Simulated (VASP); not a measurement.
Write the native input for VASP 6.6.1 that does the following.

```
Task                   : single point
Functional             : r2SCAN
Dispersion             : rVV10
Potentials or basis    : VASP PAW PBE potentials, release 64 (Al, Sn_d, S)
Cutoff                 : 520 eV
k mesh                 : 8 × 8 × 8
Occupations            : fermi-dirac, width 0.03 eV
Spin                   : no spin polarisation
Dipole correction      : no
Further INCAR settings : ALGO = Normal; EDIFF = 1e-06; NBANDS = 31
```

The system is Al2SnS4.

```
Al Sn S
1.0
    -2.57255    2.57255    5.89177
     2.57255   -2.57255    5.89177
     2.57255    2.57255   -5.89177
Al Sn S
2 1 4
Direct
  0.60737 0.60737 0.00000
  0.39263 0.39263 0.00000
  0.00000 0.00000 0.00000
  0.00000 0.50000 0.50000
  0.50000 0.00000 0.50000
  0.78346 0.78346 0.00000
  0.21654 0.21654 0.00000
```

The input as run:

POSCAR

```
Al2SnS4
1.0
   -2.5725523833      2.5725523833      5.8917660457
    2.5725523833     -2.5725523833      5.8917660457
    2.5725523833      2.5725523833     -5.8917660457
Al Sn S
2 1 4
Direct
    0.6073696354      0.6073696354      0.0000000000
    0.3926303646      0.3926303646      0.0000000000
    0.0000000000      0.0000000000      0.0000000000
    0.0000000000      0.5000000000      0.5000000000
    0.5000000000      0.0000000000      0.5000000000
    0.7834567326      0.7834567326      0.0000000000
    0.2165432674      0.2165432674      0.0000000000
```

INCAR.step1

```
PREC = Accurate
ENCUT = 520
ISMEAR = -1
SIGMA = 0.03
LREAL = F
LASPH = T
NELM = 100
NBANDS = 31
GGA = PE
ALGO = Normal
EDIFF = 1E-4
LWAVE = T
LCHARG = F
```

INCAR.step2

```
PREC = Accurate
ENCUT = 520
EDIFF = 1E-6
ISMEAR = -1
SIGMA = 0.03
LREAL = F
LASPH = T
NELM = 100
ALGO = Normal
ISIF = 2
LWAVE = F
LCHARG = F
METAGGA = R2SCAN
LMIXTAU = T
LUSE_VDW = T
IVDW_NL = 2
BPARAM = 11.95
CPARAM = 0.0093
NBANDS = 31
ISTART = 1
```

KPOINTS

```
regular mesh
0
Gamma
  8 8 8
```

Potentials or basis: VASP PAW PBE potentials, release 64 (Al, Sn_d, S).

Command:

```sh
$ cat potpaw_PBE.64/Al/POTCAR potpaw_PBE.64/Sn_d/POTCAR potpaw_PBE.64/S/POTCAR > POTCAR
$ cp INCAR.step1 INCAR
$ mpirun -np 1 vasp_std > vasp.out
$ cp INCAR.step2 INCAR
$ mpirun -np 1 vasp_std > vasp.out
```

It gave:

```
Pressure               : 0.2 GPa
Largest force          : 0.065 eV/Å
Band gap on the k mesh : zero (bands 22 and 23 overlap by 1.30 eV)
```

Caveat: the PAW data sets were made with another functional, which shifts forces and pressure a little; spin-orbit coupling is left out, which moves the levels of the heavy elements.

Run time: 37 min on 1 thread of Intel(R) Xeon(R) Platinum 8488C (Sapphire Rapids), with other jobs on the host, peak memory 1.1 GiB.
